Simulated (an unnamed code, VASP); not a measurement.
Mg2ZnO3 in VASP and in the unnamed code

File POSCAR:

```
Mg2ZnO3
1.0
    3.0329990000      0.0000000000      0.0000000000
   -1.5164990000      2.6266540000      0.0000000000
    0.0000000000      0.0000000000      7.4033160000
Mg Zn O
2 1 3
Direct
    0.3333333333      0.6666666667      0.6658000000
    0.6336959997      0.3333333333      0.3342000000
    0.0000000000      0.0000000000      0.0000000000
    0.3333333333      0.6666666667      0.1726190000
    0.6666666667      0.3333333333      0.8273810000
    0.0000000000      0.0000000000      0.5000000000
```

Contents of INCAR.step1:

```
SYSTEM = Mg2ZnO3
PREC = Accurate
ENCUT = 660
ISMEAR = 0
SIGMA = 0.01
LREAL = .FALSE.
LASPH = .TRUE.
NELM = 120
NBANDS = 26
GGA = PE
ALGO = Normal
EDIFF = 1E-5
LWAVE = .TRUE.
LCHARG = .FALSE.
GGA_COMPAT = .FALSE.
```

INCAR.step2

```
SYSTEM = Mg2ZnO3
PREC = Accurate
ENCUT = 660
EDIFF = 1E-6
ISMEAR = 0
SIGMA = 0.01
LREAL = .FALSE.
LASPH = .TRUE.
NELM = 120
ALGO = Normal
ISIF = 2
LWAVE = .FALSE.
LCHARG = .TRUE.
METAGGA = R2SCAN
LMIXTAU = .TRUE.
LELF = .TRUE.
LVHAR = .TRUE.
NBANDS = 26
ISTART = 1
GGA_COMPAT = .FALSE.
```

Contents of KPOINTS:

```
regular mesh
0
G
  12 12 4
  0 0 0
```

Input for the unnamed code:

```yaml
crystal:
  lattice:
    - [3.032999, 0.0, 0.0]
    - [-1.516499, 2.626654, 0.0]
    - [0.0, 0.0, 7.403316]
  atoms:
    - { symbol: Mg, position: [0.3333333333333333, 0.6666666666666666, 0.6658] }
    - { symbol: Mg, position: [0.6336959996799647, 0.3333333333333333, 0.3342] }
    - { symbol: Zn, position: [0.0, 0.0, 0.0] }
    - { symbol: O, position: [0.3333333333333333, 0.6666666666666666, 0.172619] }
    - { symbol: O, position: [0.6666666666666666, 0.3333333333333333, 0.827381] }
    - { symbol: O, position: [0.0, 0.0, 0.5] }
basis:
  ecutwfc: 550.0
kpoints:
  mp_grid:
    grid: [12, 12, 4]
hamiltonian:
  xc: r2scan
  pseudopotentials:
    kind: paw
scf:
  occupations:
    method: fixed
output:
  forces: true
```

Alike in both runs: task single point; functional r2SCAN; k mesh 12 × 12 × 4; no spin polarisation.

|  | VASP | unnamed code |
| --- | --- | --- |
| version | VASP 6.6.1 | unnamed code |
| potentials or method | VASP PAW PBE potentials, release 64 (Mg, Zn, O), cutoff 660 eV | plane waves, PAW |
| occupations | gaussian, width 0.01 eV | fixed |
| valence electrons in the cell | 34 | 50 |

```csv
,VASP,unnamed code,unnamed code less VASP
rms of the force components (eV/Å),0.152,0.160,+0.0081
```

VASP's potentials were made for PBE, not for r2SCAN. Atom by atom the forces differ by 0.032 eV/Å (rms over components). VASP's potentials hold 34 valence electrons a cell and the unnamed code's 50, so a difference there can come from the potentials and not from the codes.
